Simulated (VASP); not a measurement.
# Mn3Sb (Pm-3m) in VASP: single point with PBEsol

Aim: the single point of Mn3Sb with PBEsol.

Program: VASP 6.6.1. These are calculated values, not measurements. Logs are shortened: lines on timing, memory, paths and dates and some standing lists are left out, and cuts for length are marked.

### 1 The cell of the first run

Symmetry: Pm-3m, No. 221, cubic system. Conventional cell: a = 4.002 Å, b = 4.002 Å, c = 4.002 Å, α = 90.00°, β = 90.00°, γ = 90.00°. Mn (site symmetry 4/mmm) has 8 Mn at 2.83 Å and 4 Sb at 2.83 Å within 3.7 Å. Within 3.7 Å of Mn (site symmetry 4/mmm) lie 8 Mn at 2.83 Å and 4 Sb at 2.83 Å. Within 3.7 Å of Sb (site symmetry m-3m) lie 12 Mn at 2.83 Å.

### 2 Single point, PBEsol

Contents of INCAR:

```
SYSTEM = Mn3Sb
ALGO = Normal ; EDIFF = 1E-6
ENCUT = 500 ; GGA = PS
GGA_COMPAT = .FALSE. ; ISIF = 2
ISMEAR = -1 ; LASPH = .TRUE.
LCHARG = .TRUE. ; LELF = .TRUE.
LREAL = .FALSE. ; LVHAR = .TRUE.
LWAVE = .FALSE. ; NBANDS = 54
NELM = 120 ; PREC = Accurate
SIGMA = 0.15
```

Contents of KPOINTS:

```
k-points
0
G
  6 3 6
  0 0 0
```

Contents of POSCAR:

```
Mn3Sb
1.0
    4.0017000000      0.0000000000      0.0000000000
    0.0000000000      8.0034000000      0.0000000000
    0.0000000000      0.0000000000      4.0017000000
Mn Sb
6 2
Direct
    0.0000000000      0.2500000000      0.5000000000
    0.5000000000      0.0000000000      0.5000000000
    0.5000000000      0.2500000000      0.0000000000
    0.0000000000      0.7500000000      0.5000000000
    0.5000000000      0.5000000000      0.5000000000
    0.5000000000      0.7500000000      0.0000000000
    0.0000000000      0.0000000000      0.0000000000
    0.0000000000      0.5000000000      0.0000000000
```

Potentials or basis: VASP PAW PBE potentials, release 64 (Mn_pv, Sb).

Command:

```console
$ cat potpaw_PBE.64/Mn_pv/POTCAR potpaw_PBE.64/Sb/POTCAR > POTCAR
$ mpirun -np 1 vasp_std > vasp.out
```

OUTCAR:

```text
SYSTEM = Mn3Sb
   EDIFF = 1E-6
   ENCUT = 500
   GGA = PS
   ISIF = 2
   ISMEAR = -1
   LASPH = .TRUE.
   LREAL = .FALSE.
   NELM = 120
   PREC = Accurate

 ion  position               nearest neighbor table
   1  0.000  0.250  0.500-   2 2.83   3 2.83   5 2.83   7 2.83   8 2.83   3 2.83   7 2.83   8 2.83
                             2 2.83   3 2.83   5 2.83   3 2.83
   2  0.500  0.000  0.500-   1 2.83   3 2.83   4 2.83   6 2.83   7 2.83   3 2.83   6 2.83   7 2.83
                             1 2.83   4 2.83   7 2.83   7 2.83
   3  0.500  0.250  0.000-   1 2.83   2 2.83   5 2.83   7 2.83   8 2.83   1 2.83   2 2.83   5 2.83
                             1 2.83   7 2.83   8 2.83   1 2.83
   4  0.000  0.750  0.500-   2 2.83   5 2.83   6 2.83   7 2.83   8 2.83   6 2.83   7 2.83   8 2.83
                             2 2.83   5 2.83   6 2.83   6 2.83
   5  0.500  0.500  0.500-   1 2.83   3 2.83   4 2.83   6 2.83   8 2.83   3 2.83   6 2.83   8 2.83
                             1 2.83   4 2.83   8 2.83   8 2.83
   6  0.500  0.750  0.000-   2 2.83   4 2.83   5 2.83   7 2.83   8 2.83   2 2.83   4 2.83   5 2.83
                             4 2.83   7 2.83   8 2.83   4 2.83
   7  0.000  0.000  0.000-   1 2.83   2 2.83   3 2.83   4 2.83   6 2.83   1 2.83   2 2.83   4 2.83
                             2 2.83   3 2.83   6 2.83   2 2.83
   8  0.000  0.500  0.000-   1 2.83   3 2.83   4 2.83   5 2.83   6 2.83   1 2.83   4 2.83   5 2.83
                             3 2.83   5 2.83   6 2.83   5 2.83

  LATTYP: Found a simple tetragonal cell.
 ALAT       =     4.0017000000
 C/A-ratio  =     2.0000000000

  Lattice vectors:

 A1 = (  -4.0017000000,   0.0000000000,   0.0000000000)
 A2 = (   0.0000000000,   0.0000000000,   4.0017000000)
 A3 = (   0.0000000000,   8.0034000000,   0.0000000000)

Analysis of symmetry for initial positions (statically):
=====================================================================
 Subroutine PRICEL returns following result:

  LATTYP: Found a simple cubic cell.
 ALAT       =     4.0017000000

  Lattice vectors:

 A1 = (   4.0017000000,   0.0000000000,   0.0000000000)
 A2 = (   0.0000000000,   4.0017000000,   0.0000000000)
 A3 = (   0.0000000000,   0.0000000000,   4.0017000000)

   2 primitive cells build up your supercell.

 Routine SETGRP: Setting up the symmetry group for a
 simple tetragonal supercell.

 Subroutine GETGRP returns: Found 16 space group operations
 (whereof 16 operations were pure point group operations)
 out of a pool of 16 trial point group operations.

The static configuration has the point symmetry D_4h.

Analysis of symmetry for dynamics (positions and initial velocities):
=====================================================================
 Subroutine PRICEL returns following result:

  LATTYP: Found a simple cubic cell.
 ALAT       =     4.0017000000

  Lattice vectors:

 A1 = (   4.0017000000,   0.0000000000,   0.0000000000)
 A2 = (   0.0000000000,   4.0017000000,   0.0000000000)
 A3 = (   0.0000000000,   0.0000000000,   4.0017000000)

   2 primitive cells build up your supercell.

 Routine SETGRP: Setting up the symmetry group for a
 simple tetragonal supercell.

 Subroutine GETGRP returns: Found 16 space group operations
 (whereof 16 operations were pure point group operations)
 out of a pool of 16 trial point group operations.

The dynamic configuration has the point symmetry D_4h.

 Subroutine INISYM returns: Found 16 space group operations
 (whereof 16 operations are pure point group operations),
 and found     2 'primitive' translations

----------------------------------------------------------------------------------------

                                     Primitive cell

  volume of cell :      64.0816

  direct lattice vectors                    reciprocal lattice vectors
     4.001700000  0.000000000  0.000000000     0.249893795  0.000000000  0.000000000
     0.000000000  4.001700000  0.000000000     0.000000000  0.249893795  0.000000000
     0.000000000  0.000000000  4.001700000     0.000000000  0.000000000  0.249893795

  length of vectors
     4.001700000  4.001700000  4.001700000     0.249893795  0.249893795  0.249893795

  position of ions in fractional coordinates (direct lattice)
     0.000000000  0.500000000  0.500000000
     0.500000000  0.000000000  0.500000000
     0.500000000  0.500000000  0.000000000
     0.000000000  0.000000000  0.000000000

  ion indices of the primitive-cell ions
   primitive index   ion index
                 1           1
                 2           2
                 3           3
                 4           7

----------------------------------------------------------------------------------------

 KPOINTS: k-points

Automatic generation of k-mesh.
 Grid dimensions read from file:
 generate k-points for:    6    3    6

 Generating k-lattice:

  Cartesian coordinates                     Fractional coordinates (reciprocal lattice)
     0.041648966  0.000000000  0.000000000     0.166666667  0.000000000  0.000000000
     0.000000000  0.041648966  0.000000000     0.000000000  0.333333333  0.000000000
     0.000000000  0.000000000  0.041648966     0.000000000  0.000000000  0.166666667

  Length of vectors
     0.041648966  0.041648966  0.041648966

  Shift w.r.t. Gamma in fractional coordinates (k-lattice)
     0.000000000  0.000000000  0.000000000

 Subroutine IBZKPT returns following result:
 ===========================================

 Found     20 irreducible k-points:

 Following reciprocal coordinates:
            Coordinates               Weight
  0.000000  0.000000  0.000000      1.000000
  0.166667  0.000000  0.000000      4.000000
  0.333333  0.000000  0.000000      4.000000
  0.500000  0.000000  0.000000      2.000000
  0.000000  0.333333  0.000000      2.000000
  0.166667  0.333333  0.000000      8.000000
[... 12 lines left out ...]
  0.500000  0.000000  0.500000      1.000000
  0.500000  0.333333  0.500000      2.000000
   k-points           NKPTS =     20   k-points in BZ     NKDIM =     20   number of bands    NBANDS=     54
   number of dos      NEDOS =    301   number of ions     NIONS =      8
   total plane-waves  NPLWV =  54000
   dimension x,y,z NGX =    30 NGY =   60 NGZ =   30
   dimension x,y,z NGXF=    60 NGYF=  120 NGZF=   60
   ions per type =               6   2
   NGX,Y,Z   is equivalent  to a cutoff of  12.46, 12.46, 12.46 a.u.
   NGXF,Y,Z  is equivalent  to a cutoff of  24.93, 24.93, 24.93 a.u.
 SYSTEM =  Mn3Sb
   PREC   = accura    normal or accurate (medium, high low for compatibility)
   ISTART =      0    job   : 0-new  1-cont  2-samecut
   ICHARG =      2    charge: 1-file 2-atom 10-const
   ISPIN  =      1    spin polarized calculation?
   LNONCOLLINEAR =      F non collinear calculations
   LSORBIT =      F    spin-orbit coupling
   LASPH  =      T    aspherical Exc in radial PAW
   ENCUT  =  500.0 eV  36.75 Ry    6.06 a.u.   7.30 14.59  7.30*2*pi/ulx,y,z
   NELM   =    120;   NELMIN=  2; NELMDL= -5     # of ELM steps
   EDIFF  = 0.1E-05   stopping-criterion for ELM
   LREAL  =      F    real-space projection
   EDIFFG = 0.1E-04   stopping-criterion for IOM
   NSW    =      0    number of steps for IOM
   IBRION =     -1    ionic relax: 0-MD 1-quasi-New 2-CG
   NFREE  =      0    steps in history (QN), initial steepest desc. (CG)
   ISIF   =      2    stress and relaxation
   ISYM   =      2    0-nonsym 1-usesym 2-fastsym
   POTIM  = 0.5000    time-step for ionic-motion
   TEBEG  =    0.0;   TEEND  =   0.0 temperature during run
   PSTRESS=    0.0 pullay stress
   NELECT =      88.0000    total number of electrons
   NUPDOWN=      -1.0000    fix difference up-down
   EMIN   =  10.00;   EMAX   =-10.00  energy-range for DOS
   EFERMI =   0.00;   METHOD = LEGACY
   ISMEAR =    -1;   SIGMA  =   0.15  broadening in eV -4-tet -1-fermi 0-gaus
   EFERMI_NEDOS =   21; number of points for ismear=-14 and -15
   IALGO  =     38    algorithm
   IMIX   =      4    mixing-type and parameters
     AMIX     =   0.40;   BMIX     =  1.00
     AMIX_MAG =   1.60;   BMIX_MAG =  1.00
  volume/ion in A,a.u.               =      16.02       108.11
  Fermi-wavevector in a.u.,A,eV,Ry     =   1.444268  2.729271 28.380539  2.085911
  Thomas-Fermi vector in A             =   2.562582
   LORBIT       =      0    0 simple, 1 ext, 2 COOP (PROOUT), +10 PAW based schemes
   GGA     = PS    functional components
   LHFCALC =     F    Hartree Fock is set to
   AEXX    =    0.0000 exact exchange contribution
   IVDW    =     0    specifies the selected vdW correction
   LEPSILON=     F    determine dielectric tensor
   LRPA    =     F    only Hartree local field effects (RPA)
 non-spin polarized calculation
  energy-cutoff  :      500.00
  volume of cell :      128.16
 maximum number of plane-waves:      3269
 NGX is ok and might be reduce to    30

 number of electron      88.0000190 magnetization

 Free energy of the ion-electron system (eV)
  ---------------------------------------------------
  ext. energy  EPLUGINS =         0.00000000
  ---------------------------------------------------
  free energy    TOTEN  =       -61.95630441 eV

  energy without entropy =      -60.08362846  energy(sigma->0) =      -61.01996643

 E-fermi :   8.4968     XC(G=0): -12.1338

 val. band max:        8.4898212005   @ k =   0.5000   0.3333   0.3333
 cond. band min:       8.5058999872   @ k =   0.3333   0.3333   0.0000
 fundamental gap:      0.0160787867
 Fermi energy:         8.4968035756

 k-point     1 :       0.0000    0.0000    0.0000
  band No.  band energies     occupation
      1     -39.2013      2.00000
      2     -39.2013      2.00000
      3     -39.2012      2.00000
      4     -39.1757      2.00000
      5     -39.1757      2.00000
      6     -39.1416      2.00000
[... 46 lines left out ...]
     53       9.6345      0.00102
     54       9.6358      0.00101
[... 1081 lines left out ...]
     53       9.5046      0.00241
     54       9.5048      0.00241

------------------------ aborting loop because EDIFF is reached ----------------------------------------

  FORCE on cell =-STRESS in cart. coord.  units (eV):
  Direction    XX          YY          ZZ          XY          YZ          ZX
  --------------------------------------------------------------------------------------
  -------------------------------------------------------------------------------------
  Total      -23.5119753    -23.5122676    -23.5119753      0.0000000      0.0000000      0.0000000
  in kB     -293.9247256   -293.9283798   -293.9247256      0.0000000      0.0000000      0.0000000
  external PRESSURE =    -293.9259436 kB  Pullay stress =       0.0000000 kB

 VOLUME and BASIS-vectors are now :
 -----------------------------------------------------------------------------
  energy-cutoff  :      500.00
  volume of cell :      128.16
      direct lattice vectors                 reciprocal lattice vectors
     4.001700000  0.000000000  0.000000000     0.249893795  0.000000000  0.000000000
     0.000000000  8.003400000  0.000000000     0.000000000  0.124946898  0.000000000
     0.000000000  0.000000000  4.001700000     0.000000000  0.000000000  0.249893795

 POSITION                                       TOTAL-FORCE (eV/Angst)
 -----------------------------------------------------------------------------------
      0.00000      2.00085      2.00085         0.000000      0.000000      0.000000
      2.00085      0.00000      2.00085        -0.000000     -0.000000     -0.000000
      2.00085      2.00085      0.00000         0.000000      0.000000      0.000000
      0.00000      6.00255      2.00085         0.000000      0.000000      0.000000
      2.00085      4.00170      2.00085        -0.000000     -0.000000     -0.000000
      2.00085      6.00255      0.00000         0.000000      0.000000      0.000000
      0.00000      0.00000      0.00000         0.000000     -0.000000      0.000000
      0.00000      4.00170      0.00000         0.000000     -0.000000      0.000000
 -----------------------------------------------------------------------------------
    total drift:                                0.000000      0.000000     -0.000000

  FREE ENERGIE OF THE ION-ELECTRON SYSTEM (eV)
  ---------------------------------------------------
  free  energy   TOTEN  =       -61.9563044076 eV

  energy  without entropy=      -60.0836284586  energy(sigma->0) =      -61.01996643
```

It took 4.1 min on 1 thread of Intel Xeon 8481C, shared host; peak memory 0.28 GiB.

Results:

| Property | Result |
| --- | --- |
| Free energy | -61.9563 eV |
| Pressure | -29.4 GPa |
| Band gap on the k mesh | zero (bands 44 and 45 overlap by 0.32 eV) |

Caveat: the cell stands under tension; the PAW data sets were made with another functional, which shifts forces and pressure a little; spin-orbit coupling is left out, which moves the levels of the heavy elements; the run has no spin polarisation. Spin polarisation is off, so any magnetic state and its effect on volume and gap are missing.
